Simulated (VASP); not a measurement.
# CaLa8Ga7O24 (a cell with a defect) in VASP: single point with PBEsol

Aim: the single point of CaLa8Ga7O24 (a cell with a defect) with PBEsol.

All numbers are computed with VASP 6.6.1; they aren't measurements. Logs are shortened: lines on timing, memory, paths and dates and some standing lists are left out, and cuts for length are marked.

### Step 1. The cell of the first run

The cell holds a defect, 40 atoms: a = 7.729 Å, b = 7.729 Å, c = 7.729 Å, α = 90.00°, β = 90.00°, γ = 90.00°.

### Step 2. Single point, PBEsol, collinear spin

File INCAR:

```
SYSTEM = CaLa8Ga7O24
ALGO = Normal ; EDIFF = 1E-6
ENCUT = 520 ; GGA = PS
ISIF = 2 ; ISMEAR = -1
ISPIN = 2 ; ISYM = 0
LASPH = .True. ; LCHARG = .False.
LMAXMIX = 6 ; LORBIT = 11
LREAL = Auto ; LWAVE = .False.
MAGMOM = 0 0 0 0 0 0 0 0 0.143 0 0 0 0 0 0 0 0.143 0.143 0 0 0 0 0 0 0.143 0 0 0 0.143 0 0 0 0.143 0 0.143 0 0 0 0 0 ; NBANDS = 196
NELM = 150 ; PREC = Accurate
SIGMA = 0.05
```

File KPOINTS:

```
Automatic mesh
0
Gamma
  1 1 1
  0.25 0.25 0.25
```

File POSCAR:

```
CaLa8Ga7O24
1.0
    7.7293080000      0.0000000000      0.0000000000
    0.0000000000      7.7293080000      0.0000000000
    0.0000000000      0.0000000000      7.7293080000
La Ca Ga O
8 1 7 24
Direct
    0.9988880000      0.9823540000      0.0152030000
    0.9992410000      0.9812500000      0.5129670000
    0.9978680000      0.4815600000      0.0073230000
    0.9966770000      0.4946560000      0.5195700000
    0.5032250000      0.0038120000      0.9803330000
    0.5019820000      0.0169670000      0.4924880000
    0.5006070000      0.5172990000      0.9868430000
    0.5009820000      0.5161620000      0.4845540000
    0.2499410000      0.2492690000      0.2499010000
    0.2499600000      0.2492700000      0.7499120000
    0.2499220000      0.7492780000      0.2499060000
    0.2499370000      0.7492700000      0.7499050000
    0.7499370000      0.2492880000      0.2498990000
    0.7499170000      0.2492450000      0.7498840000
    0.7499390000      0.7492870000      0.2499020000
    0.7499290000      0.7492420000      0.7498840000
    0.1991890000      0.2098200000      0.9816930000
    0.3006570000      0.2886980000      0.5181210000
    0.2806460000      0.7908400000      0.9967860000
    0.2192210000      0.7077370000      0.5030330000
    0.8000520000      0.2240530000      0.9970280000
    0.6997910000      0.2744780000      0.5027560000
    0.7186520000      0.7737040000      0.9985170000
    0.7812110000      0.7248430000      0.5012680000
    0.9813680000      0.3064030000      0.2869010000
    0.9962200000      0.2257350000      0.6944970000
    0.9961730000      0.7055520000      0.2156260000
    0.9991890000      0.7845810000      0.7749930000
    0.5185100000      0.1921470000      0.2129230000
    0.5036430000      0.2727820000      0.8053190000
    0.5036960000      0.7930030000      0.2841540000
    0.5006680000      0.7139160000      0.7248040000
    0.1996750000      0.9808380000      0.2857640000
    0.2835370000      0.9966860000      0.7092680000
    0.3001930000      0.5177110000      0.2140700000
    0.2163120000      0.5018420000      0.7905460000
    0.8018790000      0.9966320000      0.2751200000
    0.7157870000      0.9986380000      0.7234520000
    0.6979970000      0.5019160000      0.2246540000
    0.7840680000      0.4998500000      0.7763330000
```

Potentials or basis: VASP PAW PBE potentials, release 64 (La, Ca_sv, Ga_d, O).

Started as:

```sh
cat potpaw_PBE.64/La/POTCAR potpaw_PBE.64/Ca_sv/POTCAR potpaw_PBE.64/Ga_d/POTCAR potpaw_PBE.64/O/POTCAR > POTCAR
mpirun -np 1 vasp_std > vasp.out
```

OUTCAR:

```text
SYSTEM = CaLa8Ga7O24
   EDIFF = 1E-6
   ENCUT = 520
   GGA = PS
   ISIF = 2
   ISMEAR = -1
   ISPIN = 2
   ISYM = 0
   LASPH = .True.
   LORBIT = 11
   LREAL = Auto
   NELM = 150
   PREC = Accurate

 ion  position               nearest neighbor table
   1  0.999  0.982  0.015-  17 2.36  28 2.40  21 2.42  37 2.52  33 2.60  19 2.64  27 2.64  23 2.70
                            15 3.20  11 3.21   9 3.36
   2  0.999  0.981  0.513-  33 2.34  26 2.35  37 2.39  28 2.53  24 2.60  34 2.67  20 2.71  38 2.73
                            16 3.21  12 3.21
   3  0.998  0.482  0.007-  27 2.36  36 2.38  40 2.44  21 2.51  25 2.55  17 2.62  13 3.23   9 3.25
                            14 3.29
   4  0.997  0.495  0.520-  25 2.32  20 2.38  24 2.44  26 2.48  40 2.58  36 2.70  14 3.23  10 3.26
                            16 3.27  12 3.30
   5  0.503  0.004  0.980-  29 2.32  19 2.38  23 2.44  30 2.48  38 2.58  34 2.70  14 3.23  10 3.26
                            16 3.27  12 3.30
   6  0.502  0.017  0.492-  31 2.36  34 2.38  38 2.44  22 2.51  29 2.55  18 2.62  13 3.23   9 3.25
                            14 3.29
   7  0.501  0.517  0.987-  35 2.34  30 2.35  39 2.39  32 2.53  23 2.60  36 2.67  19 2.71  40 2.73
                            16 3.21  12 3.21
   8  0.501  0.516  0.485-  18 2.36  32 2.41  22 2.42  39 2.52  35 2.60  20 2.64  31 2.64  24 2.70
                            15 3.20  11 3.21   9 3.36
   9  0.250  0.249  0.250-  33 2.13  35 2.13  17 2.13  18 2.13  29 2.14  25 2.14   6 3.25   3 3.25
[... 25 lines left out ...]
  27  0.996  0.706  0.216-  15 1.95  11 2.01   3 2.36   1 2.64
  28  0.999  0.785  0.775-  16 1.96  12 1.97   1 2.40   2 2.53
  29  0.519  0.192  0.213-  13 1.86   9 2.14   5 2.32   6 2.55
  30  0.504  0.273  0.805-  14 1.96  10 2.02   7 2.35   5 2.48
  31  0.504  0.793  0.284-  15 1.95  11 2.01   6 2.36   8 2.64
  32  0.501  0.714  0.725-  16 1.96  12 1.97   8 2.41   7 2.53
  33  0.200  0.981  0.286-  11 1.85   9 2.13   2 2.34   1 2.60
  34  0.284  0.997  0.709-  12 1.96  10 1.99   6 2.38   2 2.67   5 2.70
  35  0.300  0.518  0.214-  11 1.85   9 2.13   7 2.34   8 2.60
  36  0.216  0.502  0.791-  12 1.96  10 1.99   3 2.38   7 2.67   4 2.70
  37  0.802  0.997  0.275-  15 1.96  13 2.00   2 2.39   1 2.52
  38  0.716  0.999  0.723-  16 1.96  14 1.97   6 2.44   5 2.58   2 2.73
  39  0.698  0.502  0.225-  15 1.96  13 2.00   7 2.39   8 2.52
  40  0.784  0.500  0.776-  16 1.96  14 1.97   3 2.44   4 2.58   7 2.73

IMPORTANT INFORMATION: All symmetrisations will be switched off!
NOSYMM: (Re-)initialisation of all symmetry stuff for point group C_1.

----------------------------------------------------------------------------------------

                                     Primitive cell

  volume of cell :     461.7659
[... 193 lines left out ...]

 E-fermi :   6.6676     XC(G=0): -12.1374

 val. band max:        6.6228924464   @ k =  -0.2500   0.2500   0.2500
 cond. band min:      11.5752839084   @ k =  -0.2500  -0.2500   0.2500
 fundamental gap:      4.9523914620
 Fermi energy:         6.6676391645

 spin component 1

 k-point     1 :       0.2500    0.2500    0.2500
  band No.  band energies     occupation
      1     -29.0856      1.00000
      2     -23.0447      1.00000
      3     -23.0134      1.00000
      4     -22.9653      1.00000
      5     -22.9614      1.00000
      6     -22.9461      1.00000
[... 713 lines left out ...]
    177      11.8694      0.00000
    178      11.8972      0.00000
 Fermi energy:         6.6676391645

 spin component 2

 k-point     1 :       0.2500    0.2500    0.2500
  band No.  band energies     occupation
      1     -29.0856      1.00000
      2     -23.0447      1.00000
      3     -23.0134      1.00000
      4     -22.9652      1.00000
      5     -22.9614      1.00000
      6     -22.9461      1.00000
[... 713 lines left out ...]
    177      11.8694      0.00000
    178      11.8972      0.00000
 [bands above 178 left out]

------------------------ aborting loop because EDIFF is reached ----------------------------------------

  FORCE on cell =-STRESS in cart. coord.  units (eV):
  Direction    XX          YY          ZZ          XY          YZ          ZX
  --------------------------------------------------------------------------------------
  -------------------------------------------------------------------------------------
  Total       27.1777884     28.0218343     27.6519864      0.9820287      1.7765547     -0.4726494
  in kB       94.2980809     97.2266454     95.9433936      3.4073200      6.1640668     -1.6399395
  external PRESSURE =      95.8227066 kB  Pullay stress =       0.0000000 kB

 VOLUME and BASIS-vectors are now :
 -----------------------------------------------------------------------------
  energy-cutoff  :      520.00
  volume of cell :      461.77
      direct lattice vectors                 reciprocal lattice vectors
     7.729308000  0.000000000  0.000000000     0.129377688  0.000000000  0.000000000
     0.000000000  7.729308000  0.000000000     0.000000000  0.129377688  0.000000000
     0.000000000  0.000000000  7.729308000     0.000000000  0.000000000  0.129377688

 POSITION                                       TOTAL-FORCE (eV/Angst)
 -----------------------------------------------------------------------------------
      7.72071      7.59292      0.11751         0.013972     -0.017084      0.083211
      7.72344      7.58438      3.96488        -0.053281     -0.045603     -0.066114
      7.71283      3.72213      0.05660        -0.102535      0.003713      0.130896
      7.70362      3.82335      4.01592         0.049675     -0.045726     -0.081208
      3.88958      0.02946      7.57730        -0.049282      0.052802      0.075978
      3.87997      0.13114      3.80659         0.101845     -0.002701     -0.129496
[... 32 lines left out ...]
      5.39503      3.87946      1.73642        -0.027974      0.044966      0.016671
      6.06030      3.86349      6.00052         0.022496     -0.011121     -0.048400
 -----------------------------------------------------------------------------------
    total drift:                               -0.006859     -0.036341      0.000026

  FREE ENERGIE OF THE ION-ELECTRON SYSTEM (eV)
  ---------------------------------------------------
  free  energy   TOTEN  =      -302.9204132232 eV

  energy  without entropy=     -302.7786100896  energy(sigma->0) =     -302.84951166

 total charge

# of ion       s       p       d       f       tot
--------------------------------------------------
    1        2.032   5.690   0.639   0.239   8.601
    2        2.034   5.689   0.653   0.247   8.622
    3        2.032   5.686   0.643   0.235   8.595
    4        2.033   5.688   0.650   0.242   8.612
    5        2.033   5.688   0.650   0.242   8.612
    6        2.032   5.686   0.643   0.235   8.595
[... 32 lines left out ...]
   39        1.557   3.477   0.000   0.000   5.034
   40        1.554   3.488   0.000   0.000   5.042
--------------------------------------------------
tot         60.475 140.785  77.949   1.926 281.135

 magnetization (x)

# of ion       s       p       d       f       tot
--------------------------------------------------
    1       -0.000   0.000   0.000   0.000   0.000
    2       -0.000   0.000   0.000   0.000   0.000
    3        0.000  -0.000   0.000   0.000   0.000
    4       -0.000  -0.000   0.000   0.000   0.000
    5        0.000  -0.000   0.000   0.000   0.000
    6        0.000  -0.000   0.000   0.000   0.000
[... 32 lines left out ...]
   39        0.000  -0.000   0.000   0.000  -0.000
   40       -0.000  -0.000   0.000   0.000  -0.000
--------------------------------------------------
tot          0.000  -0.000   0.000   0.000  -0.000
```

It took 46 min on 1 thread of AMD EPYC 7R43 (Zen 3), shared host; peak memory 0.92 GiB.

What came out:

```
Free energy                                           : -302.9204 eV
Pressure                                              : 9.6 GPa
Largest force                                         : 0.166 eV/Å
Band gap on the k mesh                                : 4.95 eV
Net moment                                            : 0.00 μB per cell
Valence electrons inside the program's atomic spheres : La 8.60, 8.62, 8.61 (each value once); Ca 8.52; Ga 11.85, 11.86, 11.80, 11.84, 11.79, 11.81 (each value once); O 5.05, 5.04, 5.03, 5.06 (each value once)
```

Forces on the atoms (eV/Å):
```
La   0.014 -0.017  0.083
La  -0.053 -0.046 -0.066
La  -0.103  0.004  0.131
La   0.050 -0.046 -0.081
La  -0.049  0.053  0.076
La   0.102 -0.003 -0.129
La   0.055  0.045  0.064
La  -0.014  0.021 -0.082
Ca  -0.001  0.000  0.000
Ga  -0.001 -0.005  0.001
Ga   0.000 -0.006  0.000
Ga  -0.001 -0.004 -0.001
Ga  -0.001 -0.005 -0.001
Ga  -0.001 -0.003  0.001
Ga   0.000 -0.005 -0.001
Ga  -0.001 -0.003  0.000
O   -0.039  0.012 -0.081
O    0.040 -0.006  0.082
O    0.019 -0.041 -0.052
O   -0.019  0.035  0.051
O    0.020 -0.008 -0.027
O   -0.017  0.007  0.030
O   -0.047  0.063  0.002
O    0.048 -0.065  0.000
O   -0.075  0.014 -0.027
O    0.051  0.045  0.034
O    0.024 -0.052 -0.048
O   -0.019 -0.026  0.017
O    0.074 -0.012  0.025
O   -0.050 -0.046 -0.031
O   -0.023  0.054  0.049
O    0.019  0.028 -0.018
O   -0.044 -0.028  0.048
O    0.020  0.015 -0.035
O    0.044  0.031 -0.049
O   -0.019 -0.012  0.035
O    0.029 -0.042 -0.018
O   -0.022  0.019  0.051
O   -0.028  0.045  0.017
O    0.022 -0.011 -0.048
```

Caveat: the PAW data sets were made with another functional, which shifts forces and pressure a little; spin-orbit coupling is left out, which moves the levels of the heavy elements.
